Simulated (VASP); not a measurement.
# MgO2 (I4/mcm) in VASP: a series of runs

Runs on MgO2. Level: PBE. Tasks: single point, relaxation of cell and atoms.

Program: VASP 6.6.1. These are calculated values, not measurements. Logs are shortened: lines on timing, memory, paths and dates and some standing lists are left out, and cuts for length are marked.

## Step 1: The cell of the first run

The structure is tetragonal, space group I4/mcm (No. 140). Conventional cell: a = 4.019 Å, b = 4.019 Å, c = 4.761 Å, α = 90.00°, β = 90.00°, γ = 90.00°. Within 2.6 Å of Mg (site symmetry 422) lie 8 O at 1.99 Å and 2 Mg at 2.38 Å. Within 1.9 Å of O (site symmetry m2m) lie 1 O at 1.41 Å.

## Step 2: Single point, PBE

Contents of INCAR:

```
  PREC = Accurate
  ENCUT = 600
  EDIFF = 1E-6
  ISMEAR = 0
  SIGMA = 0.01
  LREAL = F
  LASPH = T
  NELM = 120
  ALGO = Normal
  ISIF = 2
  LWAVE = F
  LCHARG = F
  GGA = PE
  NBANDS = 23
  GGA_COMPAT = F
```

Contents of KPOINTS:

```
regular mesh
0
Gamma
  8 8 8
```

Contents of POSCAR:

```
MgO2
1.0
   -2.0093454498      2.0093454498      2.3806692627
    2.0093454498     -2.0093454498      2.3806692627
    2.0093454498      2.0093454498     -2.3806692627
Mg O
2 4
Direct
    0.2500000000      0.2500000000      0.0000000000
    0.7500000000      0.7500000000      0.0000000000
    0.1239212499      0.6239212499      0.7478424999
    0.6239212499      0.8760787501      0.5000000000
    0.8760787501      0.3760787501      0.2521575001
    0.3760787501      0.1239212499      0.5000000000
```

Potentials or basis: VASP PAW PBE potentials, release 64 (Mg, O).

The run is started by

```
> cat potpaw_PBE.64/Mg/POTCAR potpaw_PBE.64/O/POTCAR > POTCAR
> mpirun -np 1 vasp_std > vasp.out
```

OUTCAR:

```text
PREC = Accurate
   ENCUT = 600
   EDIFF = 1E-6
   ISMEAR = 0
   LREAL = F
   LASPH = T
   NELM = 120
   ISIF = 2
   GGA = PE

 ion  position               nearest neighbor table
   1  0.250  0.250  0.000-   3 1.99   5 1.99   4 1.99   6 1.99   6 1.99   4 1.99   3 1.99   5 1.99
                             2 2.38   2 2.38   2 2.84   2 2.84   2 2.84   2 2.84
   2  0.750  0.750  0.000-   3 1.99   5 1.99   4 1.99   6 1.99   4 1.99   6 1.99   5 1.99   3 1.99
                             1 2.38   1 2.38   1 2.84   1 2.84   1 2.84   1 2.84
   3  0.124  0.624  0.748-   5 1.41   2 1.99   1 1.99   1 1.99   2 1.99
   4  0.624  0.876  0.500-   6 1.41   2 1.99   1 1.99   2 1.99   1 1.99
   5  0.876  0.376  0.252-   3 1.41   2 1.99   1 1.99   2 1.99   1 1.99
   6  0.376  0.124  0.500-   4 1.41   1 1.99   2 1.99   1 1.99   2 1.99

  LATTYP: Found a body centered tetragonal cell.
 ALAT       =     4.0186908996
 C/A-ratio  =     1.1847983944

  Lattice vectors:

 A1 = (  -2.0093454498,   2.0093454498,   2.3806692627)
 A2 = (   2.0093454498,  -2.0093454498,   2.3806692627)
 A3 = (   2.0093454498,   2.0093454498,  -2.3806692627)

Analysis of symmetry for initial positions (statically):
=====================================================================
 Subroutine PRICEL returns:
 Original cell was already a primitive cell.

 Routine SETGRP: Setting up the symmetry group for a
 body centered tetragonal supercell.

 Subroutine GETGRP returns: Found 16 space group operations
 (whereof  8 operations were pure point group operations)
 out of a pool of 16 trial point group operations.

The static configuration has the point symmetry C_4h.
 The point group associated with its full space group is D_4h.

Analysis of symmetry for dynamics (positions and initial velocities):
=====================================================================
 Subroutine PRICEL returns:
 Original cell was already a primitive cell.

 Routine SETGRP: Setting up the symmetry group for a
 body centered tetragonal supercell.

 Subroutine GETGRP returns: Found 16 space group operations
 (whereof  8 operations were pure point group operations)
 out of a pool of 16 trial point group operations.

The dynamic configuration has the point symmetry C_4h.
 The point group associated with its full space group is D_4h.

 Subroutine INISYM returns: Found 16 space group operations
 (whereof  8 operations are pure point group operations),
 and found     1 'primitive' translations

----------------------------------------------------------------------------------------

                                     Primitive cell

  volume of cell :      38.4475

  direct lattice vectors                    reciprocal lattice vectors
    -2.009345450  2.009345450  2.380669263     0.000000000  0.248837252  0.210024974
     2.009345450 -2.009345450  2.380669263     0.248837252  0.000000000  0.210024974
     2.009345450  2.009345450 -2.380669263     0.248837252  0.248837252  0.000000000

  length of vectors
     3.707091098  3.707091098  3.707091098     0.325623199  0.325623199  0.351909017

  position of ions in fractional coordinates (direct lattice)
     0.250000000  0.250000000  0.000000000
     0.750000000  0.750000000  0.000000000
     0.123921250  0.623921250  0.747842500
     0.623921250  0.876078750  0.500000000
     0.876078750  0.376078750  0.252157500
     0.376078750  0.123921250  0.500000000

  ion indices of the primitive-cell ions
   primitive index   ion index
                 1           1
                 2           2
                 3           3
                 4           4
                 5           5
                 6           6

----------------------------------------------------------------------------------------

 KPOINTS: regular mesh

Automatic generation of k-mesh.
 Grid dimensions read from file:
 generate k-points for:    8    8    8

 Generating k-lattice:

  Cartesian coordinates                     Fractional coordinates (reciprocal lattice)
     0.000000000  0.031104656  0.026253122     0.125000000  0.000000000 -0.000000000
     0.031104656  0.000000000  0.026253122     0.000000000  0.125000000 -0.000000000
     0.031104656  0.031104656  0.000000000     0.000000000  0.000000000  0.125000000

  Length of vectors
     0.040702900  0.040702900  0.043988627

  Shift w.r.t. Gamma in fractional coordinates (k-lattice)
     0.000000000  0.000000000  0.000000000

 Subroutine IBZKPT returns following result:
 ===========================================

 Found     59 irreducible k-points:

 Following reciprocal coordinates:
            Coordinates               Weight
  0.000000  0.000000  0.000000      1.000000
  0.125000  0.000000  0.000000      8.000000
  0.250000  0.000000  0.000000      8.000000
  0.375000  0.000000  0.000000      8.000000
  0.500000  0.000000  0.000000      4.000000
  0.125000  0.125000  0.000000      8.000000
[... 16 lines left out ...]
  0.250000  0.125000  0.125000     16.000000
  0.375000  0.125000  0.125000      8.000000
 [... further k-points ...]
   k-points           NKPTS =     59   k-points in BZ     NKDIM =     59   number of bands    NBANDS=     23
   number of dos      NEDOS =    301   number of ions     NIONS =      6
   total plane-waves  NPLWV =  27000
   dimension x,y,z NGX =    30 NGY =   30 NGZ =   30
   dimension x,y,z NGXF=    60 NGYF=   60 NGZF=   60
   ions per type =               2   4
   NGX,Y,Z   is equivalent  to a cutoff of  13.45, 13.45, 13.45 a.u.
   NGXF,Y,Z  is equivalent  to a cutoff of  26.91, 26.91, 26.91 a.u.
 SYSTEM =  unknown system
   PREC   = accura    normal or accurate (medium, high low for compatibility)
   ISTART =      0    job   : 0-new  1-cont  2-samecut
   ICHARG =      2    charge: 1-file 2-atom 10-const
   ISPIN  =      1    spin polarized calculation?
   LNONCOLLINEAR =      F non collinear calculations
   LSORBIT =      F    spin-orbit coupling
   LASPH  =      T    aspherical Exc in radial PAW
   ENCUT  =  600.0 eV  44.10 Ry    6.64 a.u.   7.40  7.40  7.40*2*pi/ulx,y,z
   NELM   =    120;   NELMIN=  2; NELMDL= -5     # of ELM steps
   EDIFF  = 0.1E-05   stopping-criterion for ELM
   LREAL  =      F    real-space projection
   EDIFFG = 0.1E-04   stopping-criterion for IOM
   NSW    =      0    number of steps for IOM
   IBRION =     -1    ionic relax: 0-MD 1-quasi-New 2-CG
   NFREE  =      0    steps in history (QN), initial steepest desc. (CG)
   ISIF   =      2    stress and relaxation
   ISYM   =      2    0-nonsym 1-usesym 2-fastsym
   POTIM  = 0.5000    time-step for ionic-motion
   TEBEG  =    0.0;   TEEND  =   0.0 temperature during run
   PSTRESS=    0.0 pullay stress
   NELECT =      28.0000    total number of electrons
   NUPDOWN=      -1.0000    fix difference up-down
   EMIN   =  10.00;   EMAX   =-10.00  energy-range for DOS
   EFERMI =   0.00;   METHOD = LEGACY
   ISMEAR =     0;   SIGMA  =   0.01  broadening in eV -4-tet -1-fermi 0-gaus
   EFERMI_NEDOS =   21; number of points for ismear=-14 and -15
   IALGO  =     38    algorithm
   IMIX   =      4    mixing-type and parameters
     AMIX     =   0.40;   BMIX     =  1.00
     AMIX_MAG =   1.60;   BMIX_MAG =  1.00
  volume/ion in A,a.u.               =       6.41        43.24
  Fermi-wavevector in a.u.,A,eV,Ry     =   1.472894  2.783366 29.516696  2.169416
  Thomas-Fermi vector in A             =   2.587853
   LORBIT       =      0    0 simple, 1 ext, 2 COOP (PROOUT), +10 PAW based schemes
   GGA     = PE    functional components
   LHFCALC =     F    Hartree Fock is set to
   AEXX    =    0.0000 exact exchange contribution
   IVDW    =     0    specifies the selected vdW correction
   LEPSILON=     F    determine dielectric tensor
   LRPA    =     F    only Hartree local field effects (RPA)
 non-spin polarized calculation
 Gauss-broadening in eV      SIGMA  =   0.01
  energy-cutoff  :      600.00
  volume of cell :       38.45
 maximum number of plane-waves:      1304
 NGX is ok and might be reduce to    30
   NGX = 15   NGY = 15   NGZ = 15

 number of electron      27.9999997 magnetization

 Free energy of the ion-electron system (eV)
  ---------------------------------------------------
  ext. energy  EPLUGINS =         0.00000000
  ---------------------------------------------------
  free energy    TOTEN  =       -28.50808686 eV

  energy without entropy =      -28.50808686  energy(sigma->0) =      -28.50808686

 E-fermi :   8.5175     XC(G=0): -12.9871

 val. band max:        8.4594053725   @ k =   0.5000   0.5000   0.5000
 cond. band min:      12.2081275916   @ k =  -0.2500   0.2500   0.0000
 fundamental gap:      3.7487222192
 Fermi energy:         8.5175013135

 k-point     1 :       0.0000    0.0000    0.0000
  band No.  band energies     occupation
      1     -17.1061      2.00000
      2     -13.9730      2.00000
      3      -8.0941      2.00000
      4      -8.0941      2.00000
      5      -0.4134      2.00000
      6      -0.2562      2.00000
[... 15 lines left out ...]
     22      23.5251      0.00000
     23      24.7894      0.00000

 k-point     2 :       0.1250    0.0000    0.0000
  band No.  band energies     occupation
      1     -16.9899      2.00000
      2     -14.1005      2.00000
      3      -8.1214      2.00000
      4      -8.1119      2.00000
      5      -0.8049      2.00000
      6      -0.6280      2.00000
[... 15 lines left out ...]
     22      23.4311      0.00000
     23      24.6073      0.00000

 k-point     3 :       0.2500    0.0000    0.0000
  band No.  band energies     occupation
      1     -16.6582      2.00000
      2     -14.4552      2.00000
      3      -8.1870      2.00000
      4      -8.1643      2.00000
      5      -1.3785      2.00000
      6      -1.1868      2.00000
[... 15 lines left out ...]
     22      23.4425      0.00000
     23      24.7000      0.00000

 k-point     4 :       0.3750    0.0000    0.0000
  band No.  band energies     occupation
      1     -16.1598      2.00000
      2     -14.9714      2.00000
      3      -8.2501      2.00000
      4      -8.2312      2.00000
      5      -1.7412      2.00000
      6      -1.6099      2.00000
[... 15 lines left out ...]
     22      22.8579      0.00000
     23      25.3022      0.00000

 k-point     5 :       0.5000    0.0000    0.0000
  band No.  band energies     occupation
      1     -15.5686      2.00000
      2     -15.5686      2.00000
      3      -8.2692      2.00000
      4      -8.2692      2.00000
      5      -1.8134      2.00000
      6      -1.8134      2.00000
[... 15 lines left out ...]
     22      22.0106      0.00000
     23      26.1668      0.00000

 k-point     6 :       0.1250    0.1250    0.0000
  band No.  band energies     occupation
      1     -16.7941      2.00000
      2     -14.2922      2.00000
      3      -8.2508      2.00000
      4      -8.1466      2.00000
      5      -1.3088      2.00000
      6      -0.1806      2.00000
[... 15 lines left out ...]
     22      23.2241      0.00000
     23      24.6095      0.00000

 k-point     7 :       0.2500    0.1250    0.0000
  band No.  band energies     occupation
      1     -16.4080      2.00000
      2     -14.6753      2.00000
      3      -8.4063      2.00000
      4      -8.2110      2.00000
      5      -1.6763      2.00000
      6      -0.5205      2.00000
[... 353 lines left out ...]
     22      22.5203      0.00000
     23      26.0679      0.00000

 k-point    21 :       0.5000    0.5000    0.0000
  band No.  band energies     occupation
      1     -15.9096      2.00000
      2     -14.8878      2.00000
      3      -9.5213      2.00000
      4      -8.3373      2.00000
      5      -0.4651      2.00000
      6       0.1566      2.00000
[... 15 lines left out ...]
     22      22.9395      0.00000
     23      25.9858      0.00000

 k-point    22 :       0.1250    0.1250    0.1250
  band No.  band energies     occupation
      1     -16.4258      2.00000
      2     -14.6416      2.00000
      3      -8.3698      2.00000
      4      -8.3684      2.00000
      5      -1.7011      2.00000
      6      -0.0322      2.00000
[... 15 lines left out ...]
     22      23.4030      0.00000
     23      25.5512      0.00000

 k-point    23 :       0.2500    0.1250    0.1250
  band No.  band energies     occupation
      1     -15.9944      2.00000
      2     -15.0306      2.00000
      3      -8.5620      2.00000
      4      -8.5526      2.00000
      5      -1.4333      2.00000
      6      -0.3801      2.00000
[... 15 lines left out ...]
     22      22.7536      0.00000
     23      25.8567      0.00000

 k-point    24 :       0.3750    0.1250    0.1250
  band No.  band energies     occupation
      1     -15.5029      2.00000
      2     -15.5029      2.00000
      3      -8.6346      2.00000
      4      -8.6346      2.00000
      5      -0.9679      2.00000
      6      -0.9679      2.00000
[... 15 lines left out ...]
     22      21.7356      0.00000
     23      26.5149      0.00000

 [... further k-points ...]
[... 5 lines left out ...]
  --------------------------------------------------------------------------------------
  -------------------------------------------------------------------------------------
  Total       22.4770245     22.4770245     22.2434657      0.0000000     -0.0000000      0.0000000
  in kB      936.6581779    936.6581779    926.9253604      0.0000000     -0.0000000      0.0000000
  external PRESSURE =     933.4139054 kB  Pullay stress =       0.0000000 kB

 VOLUME and BASIS-vectors are now :
 -----------------------------------------------------------------------------
  energy-cutoff  :      600.00
  volume of cell :       38.45
      direct lattice vectors                 reciprocal lattice vectors
    -2.009345450  2.009345450  2.380669263     0.000000000  0.248837252  0.210024974
     2.009345450 -2.009345450  2.380669263     0.248837252  0.000000000  0.210024974
     2.009345450  2.009345450 -2.380669263     0.248837252  0.248837252  0.000000000

 POSITION                                       TOTAL-FORCE (eV/Angst)
 -----------------------------------------------------------------------------------
      0.00000      0.00000      1.19033        -0.000000      0.000000      0.000000
      0.00000      0.00000      3.57100        -0.000000      0.000000      0.000000
      2.50735      0.49800     -0.00000         0.160812      0.160812     -0.000000
      1.51134      0.49800      2.38067        -0.160812      0.160812     -0.000000
     -0.49800      1.51134      2.38067        -0.160812     -0.160812      0.000000
      0.49800      1.51134      0.00000         0.160812     -0.160812      0.000000
 -----------------------------------------------------------------------------------
    total drift:                                0.000000      0.000000      0.000000

  FREE ENERGIE OF THE ION-ELECTRON SYSTEM (eV)
  ---------------------------------------------------
  free  energy   TOTEN  =       -28.5080868609 eV

  energy  without entropy=      -28.5080868609  energy(sigma->0) =      -28.50808686
```

Run time: 1.7 min. Hardware: 1 thread of AMD EPYC 7R13, shared host; peak memory 0.17 GiB.

Results:

- Free energy: -28.5081 eV
- Pressure: 93.3 GPa
- Largest force: 0.227 eV/Å
- Band gap on the k mesh: 3.75 eV, indirect (least direct gap 4.72 eV)

Forces in eV/Å, atoms in the order of the input:
```
Mg   0.000  0.000  0.000
Mg   0.000  0.000  0.000
O    0.161  0.161  0.000
O   -0.161  0.161  0.000
O   -0.161 -0.161  0.000
O    0.161 -0.161  0.000
```

Stress tensor (GPa, compression positive):
```
93.67  0.00  0.00
 0.00 93.67  0.00
 0.00  0.00 92.69
```

A k mesh can miss the band edges. PBE gaps usually lie below the measured ones, often by a third to a half.

## Step 3: Single point, PBE

Contents of INCAR:

```
SYSTEM = MgO2
  PREC = Accurate
  ENCUT = 600
  EDIFF = 1E-6
  ISMEAR = 0
  SIGMA = 0.02
  LREAL = .False.
  LASPH = .True.
  NELM = 120
  ALGO = Normal
  ISIF = 2
  LWAVE = .False.
  LCHARG = .False.
  GGA = PE
  NBANDS = 23
  GGA_COMPAT = .False.
```

Contents of KPOINTS:

```
regular mesh
0
Gamma
  8 8 8
  0 0 0
```

POSCAR is that of step 2.

Potentials or basis: VASP PAW PBE potentials, release 64 (Mg, O).

The run is started by

```
> cat potpaw_PBE.64/Mg/POTCAR potpaw_PBE.64/O/POTCAR > POTCAR
> mpirun -np 1 vasp_std > vasp.out
```

Run time: 97 s. Hardware: 1 thread of AMD EPYC 7R13, shared host; peak memory 0.17 GiB.

Results (log left out):

- Free energy: -28.5081 eV
- Pressure: 93.3 GPa
- Largest force: 0.227 eV/Å
- Band gap on the k mesh: 3.75 eV, indirect (least direct gap 4.72 eV)

Forces on the atoms (eV/Å):
```
Mg   0.000  0.000  0.000
Mg   0.000  0.000  0.000
O    0.161  0.161  0.000
O   -0.161  0.161  0.000
O   -0.161 -0.161  0.000
O    0.161 -0.161  0.000
```

Stress tensor (GPa, compression positive):
```
93.67  0.00  0.00
 0.00 93.67  0.00
 0.00  0.00 92.69
```

Levels at points of the mesh, in eV from the valence-band top:
```
           k point  band 12  band 13  band 14  band 15  band 16  band 17
(0.00, 0.00, 0.00)    -3.81    -3.81    -0.51     5.17     5.17     8.13
(0.50, 0.00, 0.00)    -2.80    -2.34    -2.34     3.87     3.87    10.93
(0.50, 0.50, 0.00)    -2.80    -2.52    -1.60     4.51     4.92    10.50
(0.50, 0.50, 0.50)    -1.64    -1.64     0.00     4.94     4.94    12.14
```

A k mesh can miss the band edges.

(Part 1 of 3 ends here.)
